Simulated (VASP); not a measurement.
# TiNb: single point with PBE

The system is TiNb, a sheet with vacuum.

```
Ti Nb
1.0
     3.57268    0.00000    0.00000
     0.00000    3.57268    0.00000
     0.00000    0.00000   23.80000
Ti Nb
1 1
Direct
  0.50000 0.50000 0.29412
  0.00000 0.00000 0.29412
```

The cell was generated, and may not be a known phase.

* Program: VASP 6.6.1
* Task: single point
* Functional: PBE
* Potentials or basis: VASP PAW PBE potentials, release 64 (Ti_sv, Nb_sv)
* Cutoff: 400 eV
* k mesh: 16 × 16 × 1
* Occupations: gaussian, width 0.1 eV
* Spin: no spin polarisation
* Dipole correction: yes
* Further INCAR settings: ALGO = Normal; EDIFF = 1e-06; NBANDS = 20; NELMDL = -8

The band gap on the k mesh is zero (an odd number of electrons rules out a gap without spin polarisation).

Levels at points of the mesh, in eV from the Fermi level:
```
           k point  band 10  band 11  band 12  band 13  band 14  band 15
(0.00, 0.00, 0.00)    -3.40    -2.05    -0.79    -0.06    -0.06     0.44
(0.50, 0.00, 0.00)    -0.70    -0.66     0.16     0.81     0.88     1.27
(0.50, 0.50, 0.00)    -1.69    -1.65    -0.83     1.57     1.72     2.34
```

Run time: 4.8 min on 1 thread of Intel Xeon 8481C (shared host), peak memory 0.41 GiB.
